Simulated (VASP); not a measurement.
Set up this calculation in VASP 6.6.1, as the native input.

| Quantity | Value |
| --- | --- |
| Task | single point |
| Functional | r2SCAN |
| Potentials or basis | VASP PAW PBE potentials, release 64 (Ti_sv, Co) |
| Cutoff | 520 eV |
| k mesh | 16 × 16 × 16 |
| Occupations | gaussian, width 0.05 eV |
| Spin | no spin polarisation |
| Dipole correction | no |
| Further INCAR settings | ALGO = Normal; EDIFF = 1e-06; NBANDS = 18 |

The system is TiCo.

```xyz
2
Lattice="2.9874 0.0000 0.0000 0.0000 2.9874 0.0000 0.0000 0.0000 2.9874" Properties=species:S:1:pos:R:3 pbc="T T T"
Ti    0.0000    0.0000    0.0000
Co    1.4937    1.4937    1.4937
```

The input as run:

POSCAR

```
TiCo
1.0
    2.9874422231      0.0000000000      0.0000000000
    0.0000000000      2.9874422231      0.0000000000
    0.0000000000      0.0000000000      2.9874422231
Ti Co
1 1
Direct
    0.0000000000      0.0000000000      0.0000000000
    0.5000000000      0.5000000000      0.5000000000
```

INCAR.step1

```
  PREC = Accurate
  ENCUT = 520
  ISMEAR = 0
  SIGMA = 0.05
  LREAL = False
  LASPH = True
  NELM = 60
  NBANDS = 18
  GGA = PE
  ALGO = Normal
  EDIFF = 1E-4
  LWAVE = True
  LCHARG = False
```

INCAR.step2

```
  PREC = Accurate
  ENCUT = 520
  EDIFF = 1E-6
  ISMEAR = 0
  SIGMA = 0.05
  LREAL = False
  LASPH = True
  NELM = 60
  ALGO = Normal
  ISIF = 2
  LWAVE = False
  LCHARG = False
  METAGGA = R2SCAN
  LMIXTAU = True
  NBANDS = 18
  ISTART = 1
```

KPOINTS

```
regular mesh
0
Gamma
  16 16 16
```

Potentials or basis: VASP PAW PBE potentials, release 64 (Ti_sv, Co).

The run is started by

```bash
$ cat potpaw_PBE.64/Ti_sv/POTCAR potpaw_PBE.64/Co/POTCAR > POTCAR
$ cp INCAR.step1 INCAR
$ mpirun -np 1 vasp_std > vasp.out
$ cp INCAR.step2 INCAR
$ mpirun -np 1 vasp_std > vasp.out
```

Results of the run:

The pressure is -6.2 GPa and the band gap on the k mesh is zero (an odd number of electrons rules out a gap without spin polarisation).

Caveat: the cell stands under tension; the PAW data sets were made with another functional, which shifts forces and pressure a little; the run has no spin polarisation.

Run time: 3 min on 1 thread of Intel Xeon 8259CL, on a shared host, peak memory 0.21 GiB.
